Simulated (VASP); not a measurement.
# NbIn2Se3 (P-3m1) in VASP: further runs

The runs below take NbIn2Se3 through single point, with PBE.

All numbers are computed with VASP 6.6.1; they aren't measurements. Logs are shortened: lines on timing, memory, paths and dates and some standing lists are left out, and cuts for length are marked.

## 1. The cell of the first run

Symmetry: P-3m1, No. 164, trigonal system. The conventional cell has a = 3.682 Å, b = 3.682 Å, c = 12.906 Å, α = 90.00°, β = 90.00°, γ = 120.00°. Within 3.5 Å of Nb (site symmetry -3m) lie 6 Se at 2.65 Å. In (site symmetry 3m) has 6 Se at 2.88 to 3.61 Å and 6 In at 3.68 Å within 3.8 Å. Within 3.9 Å of Se (site symmetry 3m) lie 3 Nb at 2.65 Å and 3 In at 3.61 Å and 9 Se at 3.68 to 3.82 Å. Se (site symmetry -3m) has 6 In at 2.88 Å and 6 Se at 3.68 Å within 3.8 Å.

The cell was generated, and may not be a known phase.

## 2. Single point, PBE, collinear spin, zero start

INCAR reads:

```
ALGO     = Normal         # electronic algorithm
EDIFF    = 1E-6           # SCF threshold, eV
ENCUT    = 520            # plane-wave cutoff, eV
GGA      = PE             # functional
ISIF     = 2              # what is computed and relaxed
ISMEAR   = 0              # smearing method
ISPIN    = 2              # spin polarisation
LASPH    = True           # aspherical terms in the spheres
LCHARG   = False          # write CHGCAR
LMAXMIX  = 4              # l up to which the mixer works
LORBIT   = 11             # projections on sites
LREAL    = False          # projectors in reciprocal space
LWAVE    = False          # write WAVECAR
MAGMOM   = 0 0 0 0 0 0    # initial moments
NBANDS   = 42             # bands
NELM     = 150            # most SCF steps
PREC     = Accurate       # precision mode
SIGMA    = 0.1            # smearing width, eV
```

KPOINTS reads:

```
k-points
0
Gamma
  6 6 2
```

POSCAR reads:

```
NbIn2Se3
1.0
    3.6818946043      0.0000000000      0.0000000000
   -1.8409473022      3.1886142614      0.0000000000
    0.0000000000      0.0000000000     12.9057730157
Nb In Se
1 2 3
Direct
    0.0000000000      0.0000000000      0.5000000000
    0.3333333333      0.6666666667      0.1508117553
    0.6666666667      0.3333333333      0.8491882447
    0.3333333333      0.6666666667      0.6229813992
    0.6666666667      0.3333333333      0.3770186008
    0.0000000000      0.0000000000      0.0000000000
```

Potentials or basis: VASP PAW PBE potentials, release 64 (Nb_sv, In_d, Se).

Command:

```sh
$ cat potpaw_PBE.64/Nb_sv/POTCAR potpaw_PBE.64/In_d/POTCAR potpaw_PBE.64/Se/POTCAR > POTCAR
$ mpirun -np 1 vasp_std > vasp.out
```

OUTCAR:

```text
EDIFF = 1E-6
   ENCUT = 520
   GGA = PE
   ISIF = 2
   ISMEAR = 0
   ISPIN = 2
   LASPH = True
   LORBIT = 11
   LREAL = False
   NELM = 150
   PREC = Accurate

 ion  position               nearest neighbor table
   1  0.000  0.000  0.500-   4 2.65   5 2.65   5 2.65   4 2.65   5 2.65   4 2.65
   2  0.333  0.667  0.151-   6 2.88   6 2.88   6 2.88
   3  0.667  0.333  0.849-   6 2.88   6 2.88   6 2.88
   4  0.333  0.667  0.623-   1 2.65   1 2.65   1 2.65
   5  0.667  0.333  0.377-   1 2.65   1 2.65   1 2.65
   6  0.000  0.000  0.000-   2 2.88   3 2.88   3 2.88   2 2.88   3 2.88   2 2.88

  LATTYP: Found a hexagonal cell.
 ALAT       =     3.6818946043
 C/A-ratio  =     3.5051989268

  Lattice vectors:

 A1 = (   3.6818946043,   0.0000000000,   0.0000000000)
 A2 = (  -1.8409473022,   3.1886142614,   0.0000000000)
 A3 = (   0.0000000000,   0.0000000000,  12.9057730157)

Analysis of symmetry for initial positions (statically):
=====================================================================
 Subroutine PRICEL returns:
 Original cell was already a primitive cell.

 Routine SETGRP: Setting up the symmetry group for a
 hexagonal supercell.

 Subroutine GETGRP returns: Found 12 space group operations
 (whereof 12 operations were pure point group operations)
 out of a pool of 24 trial point group operations.

The static configuration has the point symmetry D_3d.

Analysis of symmetry for dynamics (positions and initial velocities):
=====================================================================
 Subroutine PRICEL returns:
 Original cell was already a primitive cell.

 Routine SETGRP: Setting up the symmetry group for a
 hexagonal supercell.

 Subroutine GETGRP returns: Found 12 space group operations
 (whereof 12 operations were pure point group operations)
 out of a pool of 24 trial point group operations.

The dynamic configuration has the point symmetry D_3d.

Analysis of structural, dynamic, and magnetic symmetry:
=====================================================================
 Subroutine PRICEL returns:
 Original cell was already a primitive cell.

 Routine SETGRP: Setting up the symmetry group for a
 hexagonal supercell.

 Subroutine GETGRP returns: Found 12 space group operations
 (whereof 12 operations were pure point group operations)
 out of a pool of 24 trial point group operations.

The overall configuration has the point symmetry D_3d.

 Subroutine INISYM returns: Found 12 space group operations
 (whereof 12 operations are pure point group operations),
 and found     1 'primitive' translations

----------------------------------------------------------------------------------------

                                     Primitive cell

  volume of cell :     151.5156

  direct lattice vectors                    reciprocal lattice vectors
     3.681894604  0.000000000  0.000000000     0.271599301  0.156807929  0.000000000
    -1.840947302  3.188614261  0.000000000     0.000000000  0.313615859  0.000000000
     0.000000000  0.000000000 12.905773016     0.000000000  0.000000000  0.077484704

  length of vectors
     3.681894604  3.681894604 12.905773016     0.313615859  0.313615859  0.077484704

  position of ions in fractional coordinates (direct lattice)
     0.000000000  0.000000000  0.500000000
     0.333333333  0.666666667  0.150811755
     0.666666667  0.333333333  0.849188245
     0.333333333  0.666666667  0.622981399
     0.666666667  0.333333333  0.377018601
     0.000000000  0.000000000  0.000000000

  ion indices of the primitive-cell ions
   primitive index   ion index
                 1           1
                 2           2
                 3           3
                 4           4
                 5           5
                 6           6

----------------------------------------------------------------------------------------
[... 33 lines left out ...]
  0.333333  0.333333  0.000000      2.000000
  0.000000  0.000000  0.500000      1.000000
  0.166667  0.000000  0.500000      6.000000
  0.333333  0.000000  0.500000      6.000000
  0.500000 -0.000000  0.500000      3.000000
  0.166667  0.166667  0.500000      6.000000
  0.333333  0.166667  0.500000     12.000000
  0.333333  0.333333  0.500000      2.000000
   k-points           NKPTS =     14   k-points in BZ     NKDIM =     14   number of bands    NBANDS=     42
   number of dos      NEDOS =    301   number of ions     NIONS =      6
   total plane-waves  NPLWV =  75264
   dimension x,y,z NGX =    28 NGY =   28 NGZ =   96
   dimension x,y,z NGXF=    56 NGYF=   56 NGZF=  192
   ions per type =               1   2   3
   NGX,Y,Z   is equivalent  to a cutoff of  12.64, 12.64, 12.37 a.u.
   NGXF,Y,Z  is equivalent  to a cutoff of  25.29, 25.29, 24.73 a.u.
 SYSTEM =  unknown system
   PREC   = accura    normal or accurate (medium, high low for compatibility)
   ISTART =      0    job   : 0-new  1-cont  2-samecut
   ICHARG =      2    charge: 1-file 2-atom 10-const
   ISPIN  =      2    spin polarized calculation?
   LNONCOLLINEAR =      F non collinear calculations
   LSORBIT =      F    spin-orbit coupling
   LASPH  =      T    aspherical Exc in radial PAW
   ENCUT  =  520.0 eV  38.22 Ry    6.18 a.u.   6.85  6.85 24.00*2*pi/ulx,y,z
   NELM   =    150;   NELMIN=  2; NELMDL= -5     # of ELM steps
   EDIFF  = 0.1E-05   stopping-criterion for ELM
   LREAL  =      F    real-space projection
   EDIFFG = 0.1E-04   stopping-criterion for IOM
   NSW    =      0    number of steps for IOM
   IBRION =     -1    ionic relax: 0-MD 1-quasi-New 2-CG
   NFREE  =      0    steps in history (QN), initial steepest desc. (CG)
   ISIF   =      2    stress and relaxation
   ISYM   =      2    0-nonsym 1-usesym 2-fastsym
   POTIM  = 0.5000    time-step for ionic-motion
   TEBEG  =    0.0;   TEEND  =   0.0 temperature during run
   PSTRESS=    0.0 pullay stress
   NELECT =      57.0000    total number of electrons
   NUPDOWN=      -1.0000    fix difference up-down
   EMIN   =  10.00;   EMAX   =-10.00  energy-range for DOS
   EFERMI =   0.00;   METHOD = LEGACY
   ISMEAR =     0;   SIGMA  =   0.10  broadening in eV -4-tet -1-fermi 0-gaus
   EFERMI_NEDOS =   21; number of points for ismear=-14 and -15
   IALGO  =     38    algorithm
   IMIX   =      4    mixing-type and parameters
     AMIX     =   0.40;   BMIX     =  1.00
     AMIX_MAG =   1.60;   BMIX_MAG =  1.00
  volume/ion in A,a.u.               =      25.25       170.41
  Fermi-wavevector in a.u.,A,eV,Ry     =   1.181809  2.233295 19.002886  1.396673
  Thomas-Fermi vector in A             =   2.318075
   LORBIT       =     11    0 simple, 1 ext, 2 COOP (PROOUT), +10 PAW based schemes
   GGA     = PE    functional components
   LHFCALC =     F    Hartree Fock is set to
   AEXX    =    0.0000 exact exchange contribution
   IVDW    =     0    specifies the selected vdW correction
   LEPSILON=     F    determine dielectric tensor
   LRPA    =     F    only Hartree local field effects (RPA)
 spin polarized calculation
 Gauss-broadening in eV      SIGMA  =   0.10
  energy-cutoff  :      520.00
  volume of cell :      151.52
 maximum number of plane-waves:      4098
 NGX is ok and might be reduce to    28

 number of electron      57.0000007 magnetization       0.0002761

 Free energy of the ion-electron system (eV)
  ---------------------------------------------------
  ext. energy  EPLUGINS =         0.00000000
  ---------------------------------------------------
  free energy    TOTEN  =       -28.70538370 eV

  energy without entropy =      -28.68731356  energy(sigma->0) =      -28.69634863

 E-fermi :   5.5844     XC(G=0):  -9.8269

 val. band max:        5.5168494439   @ k =   0.5000  -0.0000   0.5000
 cond. band min:       5.6489987128   @ k =   0.3333   0.1667   0.5000
 fundamental gap:      0.1321492690
 Fermi energy:         5.5844074888

 spin component 1

 k-point     1 :       0.0000    0.0000    0.0000
  band No.  band energies     occupation
      1     -50.3464      1.00000
      2     -26.3670      1.00000
      3     -26.3670      1.00000
      4     -26.3185      1.00000
      5      -8.6916      1.00000
      6      -8.6714      1.00000
[... 591 lines left out ...]
     39      11.4093      0.00000
     40      12.8663      0.00000
 Fermi energy:         5.5844074888

 spin component 2

 k-point     1 :       0.0000    0.0000    0.0000
  band No.  band energies     occupation
      1     -50.3463      1.00000
      2     -26.3669      1.00000
      3     -26.3669      1.00000
      4     -26.3184      1.00000
      5      -8.6916      1.00000
      6      -8.6714      1.00000
[... 591 lines left out ...]
     39      11.4093      0.00000
     40      12.8631      0.00000
 [bands above 40 left out]

------------------------ aborting loop because EDIFF is reached ----------------------------------------

  FORCE on cell =-STRESS in cart. coord.  units (eV):
  Direction    XX          YY          ZZ          XY          YZ          ZX
  --------------------------------------------------------------------------------------
  -------------------------------------------------------------------------------------
  Total        0.1506956      0.1506956      0.2115814     -0.0000000      0.0000000      0.0000000
  in kB        1.5935067      1.5935067      2.2373334     -0.0000000      0.0000000      0.0000000
  external PRESSURE =       1.8081156 kB  Pullay stress =       0.0000000 kB

 VOLUME and BASIS-vectors are now :
 -----------------------------------------------------------------------------
  energy-cutoff  :      520.00
  volume of cell :      151.52
      direct lattice vectors                 reciprocal lattice vectors
     3.681894604  0.000000000  0.000000000     0.271599301  0.156807929  0.000000000
    -1.840947302  3.188614261  0.000000000     0.000000000  0.313615859  0.000000000
     0.000000000  0.000000000 12.905773016     0.000000000  0.000000000  0.077484704

 POSITION                                       TOTAL-FORCE (eV/Angst)
 -----------------------------------------------------------------------------------
      0.00000      0.00000      6.45289         0.000000      0.000000      0.000000
     -0.00000      2.12574      1.94634         0.000000      0.000000      0.024685
      1.84095      1.06287     10.95943        -0.000000      0.000000     -0.024685
     -0.00000      2.12574      8.04006        -0.000000      0.000000     -0.016669
      1.84095      1.06287      4.86572        -0.000000     -0.000000      0.016669
      0.00000      0.00000      0.00000         0.000000      0.000000      0.000000
 -----------------------------------------------------------------------------------
    total drift:                                0.000000     -0.000000      0.000000

  FREE ENERGIE OF THE ION-ELECTRON SYSTEM (eV)
  ---------------------------------------------------
  free  energy   TOTEN  =       -28.7053836966 eV

  energy  without entropy=      -28.6873135590  energy(sigma->0) =      -28.69634863

 total charge

# of ion       s       p       d       tot
------------------------------------------
    1        2.152   6.004   2.318  10.474
    2        1.050   0.365   9.863  11.277
    3        1.050   0.365   9.863  11.277
    4        1.470   2.330   0.045   3.845
    5        1.470   2.330   0.045   3.845
    6        1.477   2.344   0.032   3.853
--------------------------------------------------
tot          8.669  13.738  22.165  44.572

 magnetization (x)

# of ion       s       p       d       tot
------------------------------------------
    1        0.000   0.000   0.000   0.000
    2       -0.000   0.000   0.000   0.000
    3       -0.000   0.000   0.000   0.000
    4       -0.000  -0.000   0.000  -0.000
    5       -0.000  -0.000   0.000  -0.000
    6        0.000  -0.000   0.000  -0.000
--------------------------------------------------
tot          0.000  -0.000   0.000   0.000
```

Run time: 3 min. Hardware: 1 thread of Intel Xeon 8481C, shared host; peak memory 0.4 GiB.

Results:

* Free energy: -28.7054 eV
* Pressure: 0.2 GPa
* Largest force: 0.025 eV/Å
* Net moment: 0.00 μB per cell
* Valence electrons inside the program's atomic spheres: Nb 10.47; In 11.28; Se 3.85

Forces in eV/Å, atoms in the order of the input:
```
Nb   0.000  0.000  0.000
In   0.000  0.000  0.025
In   0.000  0.000 -0.025
Se   0.000  0.000 -0.017
Se   0.000  0.000  0.017
Se   0.000  0.000  0.000
```

Levels at points of the mesh, in eV from the Fermi level:
Spin up:
| k point | band 25 | band 26 | band 27 | band 28 | band 29 | band 30 | band 31 | band 32 |
| --- | --- | --- | --- | --- | --- | --- | --- | --- |
| (0.00, 0.00, 0.00) | -0.65 | -0.33 | -0.33 | -0.25 | -0.25 | 0.34 | 0.40 | 2.78 |
| (0.50, 0.00, 0.00) | -2.91 | -1.86 | -1.50 | -0.88 | -0.10 | -0.07 | 1.05 | 1.51 |
| (0.00, 0.00, 0.50) | -0.65 | -0.65 | -0.33 | -0.33 | -0.25 | -0.25 | 0.80 | 3.19 |
| (0.50, 0.00, 0.50) | -2.21 | -1.84 | -1.51 | -1.22 | -0.19 | -0.07 | 1.05 | 1.57 |
Spin down:
```csv
k point,band 24,band 25,band 26,band 27,band 28,band 29,band 30,band 31,band 32,band 33
"(0.00, 0.00, 0.00)",-0.65,-0.65,-0.33,-0.33,-0.25,-0.25,0.34,0.40,2.78,3.19
"(0.50, 0.00, 0.00)",-3.07,-2.91,-1.86,-1.50,-0.88,-0.10,-0.07,1.05,1.51,2.37
"(0.00, 0.00, 0.50)",-1.06,-0.65,-0.65,-0.33,-0.33,-0.25,-0.25,0.81,3.19,3.19
"(0.50, 0.00, 0.50)",-3.40,-2.21,-1.84,-1.51,-1.22,-0.19,-0.07,1.05,1.57,2.27
```

Caveat: no moment was typed at the start, so none could form; spin-orbit coupling is left out, which moves the levels of the heavy elements.

[end of part 1 of 2]
